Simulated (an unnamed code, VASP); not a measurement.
**Two plane-wave programs on Mg2Sn**

Contents of INCAR:

```
ALGO = Normal ; EDIFF = 1E-7
EDIFFG = -0.002 ; ENCUT = 600
GGA = CA ; GGA_COMPAT = False
IBRION = 2 ; ISIF = 3
ISMEAR = -1 ; LASPH = True
LCHARG = False ; LREAL = False
LWAVE = False ; NELM = 120
NELMIN = 4 ; NSW = 100
PREC = Accurate ; SIGMA = 0.08
```

KPOINTS

```
k-points
0
Gamma
  10 10 10
```

POSCAR

```
Mg2Sn
1.0
    0.0000000000      3.3695000000      3.3695000000
    3.3695000000      0.0000000000      3.3695000000
    3.3695000000      3.3695000000      0.0000000000
Mg Sn
2 1
Direct
    0.2500000000      0.2500000000      0.2500000000
    0.7500000000      0.7500000000      0.7500000000
    0.0000000000      0.0000000000      0.0000000000
```

Input for the unnamed code:

```yaml
crystal:
  lattice:
    - [0.0, 3.3695, 3.3695]
    - [3.3695, 0.0, 3.3695]
    - [3.3695, 3.3695, 0.0]
  atoms:
    - { symbol: Mg, position: [0.25, 0.25, 0.25] }
    - { symbol: Mg, position: [0.75, 0.75, 0.75] }
    - { symbol: Sn, position: [0.0, 0.0, 0.0] }
kpoints:
  mp_grid: { grid: [10, 10, 10] }
scf:
  occupations: { method: fermi_dirac, width: 0.08 }
hamiltonian:
  xc: lda
  pseudopotentials: { kind: paw }
relax:
  f_tol: 0.002
  max_steps: 80
  cell: {}
output:
  forces: true
  stress: true
```

Alike in both runs: task relaxation of cell and atoms; functional LDA; k mesh 10 × 10 × 10; occupations fermi-dirac, width 0.08 eV; no spin polarisation.

|  | VASP | unnamed code |
| --- | --- | --- |
| version | VASP 6.6.1 | unnamed code |
| potentials or method | VASP PAW LDA potentials, release 64 (Mg, Sn_d) | PAW with the unnamed code's default frozen-core files, scalar-relativistic |
| plane-wave cutoff (eV) | 600 | 420 |
| valence electrons in the cell | 18 | 34 |

```tsv
	VASP	unnamed code	unnamed code less VASP
relaxed volume (Å³/atom)	24.52	24.67	+0.145
relaxed length of the cell vector where the two differ most in proportion (Å)	4.703	4.712	+0.0093
```

LDA's correlation is that of Perdew and Zunger in VASP and of Perdew and Wang (1992) in the unnamed code. VASP's potentials hold 18 valence electrons a cell and the unnamed code's 34, so a difference there can come from the potentials and not from the codes.

Cost of the runs:

|  | unnamed code | VASP |
| --- | --- | --- |
| wall time | 7.5 s | not given |
| run on | 2 threads | 1 core |
| processor | Arm Neoverse V1 | Intel Xeon 6975P-C (Granite Rapids) |
| launch command | `dft run input.yaml --threads 2 --pin off --max-ram 5120MiB --backend cpu --events-out ev --progress --plain --runs-dir out` | `mpirun -np 1 vasp_std > vasp.out` |

Each time is that of a single run on a shared host, so it is rough. The unnamed code's time covers its whole relaxation, of 4 steps. The unnamed code was a development build. These times show the scale of the cost.
